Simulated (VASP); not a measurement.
Write the native input for VASP 6.6.1 that does the following.

```yaml
Task: single point
Functional: PBE
Potentials_or_basis: VASP PAW PBE potentials, release 64 (Li_sv, Y_sv)
Cutoff: 750 eV
k_mesh: 5 × 5 × 5
Occupations: methfessel-paxton, width 0.1 eV
Spin: no spin polarisation
Dipole_correction: no
Further_INCAR_settings: ALGO = Normal; EDIFF = 1e-06; NBANDS = 26
```

The structure of LiY3 lies in POSCAR:

```
LiY3
1.0
    4.2803869573      0.0000000000      0.0000000000
    0.0000000000      4.2803869573      0.0000000000
    0.0000000000      0.0000000000      4.2803869573
Li Y
1 3
Direct
    0.0000000000      0.0000000000      0.0000000000
    0.5000000000      0.0000000000      0.0000000000
    0.0000000000      0.0000000000      0.5000000000
    0.0000000000      0.5000000000      0.0000000000
```

The input as run:

INCAR

```
PREC = Accurate ; ENCUT = 750
EDIFF = 1E-6 ; ISMEAR = 1
SIGMA = 0.1 ; LREAL = F
LASPH = T ; NELM = 120
ALGO = Normal ; ISIF = 2
LWAVE = F ; LCHARG = T
GGA = PE ; LELF = T
LVHAR = T ; NBANDS = 26
GGA_COMPAT = F
```

KPOINTS

```
regular mesh
0
Gamma
  5 5 5
```

Potentials or basis: VASP PAW PBE potentials, release 64 (Li_sv, Y_sv).

The run is started by

```sh
$ cat potpaw_PBE.64/Li_sv/POTCAR potpaw_PBE.64/Y_sv/POTCAR > POTCAR
$ mpirun -np 1 vasp_std > vasp.out
```

It gave:

```
Pressure               : 39.7 GPa
Band gap on the k mesh : zero (bands 18 and 19 overlap by 2.40 eV)
```

Caveat: the cell stands under pressure.

Wall time 57 s on 1 thread of Intel Xeon 8481C (shared host), peak memory 0.26 GiB.
